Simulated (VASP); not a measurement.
A run of VASP 6.6.1 is set up as follows.

File INCAR:

```
ALGO = Normal
EDIFF = 1E-6
ENCUT = 500
GGA = PE
GGA_COMPAT = False
ISIF = 2
ISMEAR = 0
LASPH = True
LCHARG = False
LREAL = False
LWAVE = False
NBANDS = 26
NELM = 120
PREC = Accurate
SIGMA = 0.2
```

File KPOINTS:

```
k-points
0
Gamma
  4 4 4
```

File POSCAR:

```
Al3Cl
1.0
   -2.3893320204      4.5077839031      3.8774257384
    2.3893320204     -4.5077839031      3.8774257384
    2.3893320204      4.5077839031     -3.8774257384
Al Cl
6 2
Direct
    0.6676310696      0.3280396939      0.3395913757
    0.9884483182      0.3280396939      0.6604086243
    0.0115516818      0.6719603061      0.3395913757
    0.3323689304      0.6719603061      0.6604086243
    0.7303441860      0.0000000000      0.7303441860
    0.2696558140      0.0000000000      0.2696558140
    0.0000000000      0.0000000000      0.0000000000
    0.5000000000      0.5000000000      0.0000000000
```

Potentials or basis: VASP PAW PBE potentials, release 64 (Al, Cl).

The run is started by

```console
$ cat potpaw_PBE.64/Al/POTCAR potpaw_PBE.64/Cl/POTCAR > POTCAR
$ mpirun -np 1 vasp_std > vasp.out
```

Problem. Predict the pressure.

Solution. 0.1 GPa.

Problem. Estimate the largest force.

Solution. 0.072 eV/Å.

Stress tensor (GPa, compression positive):
```
 0.07  0.00  0.00
 0.00  0.38  0.00
 0.00  0.00 -0.12
```

Caveat: the k points lie up to 0.37 Å⁻¹ apart, too coarse for converged energies and pressures of a metal.

Run time: the PBE single point behind this (8 atoms in its input) needed 2.3 min (wall time) on one MPI rank of Intel Xeon (Emerald Rapids). The host was shared with other jobs.
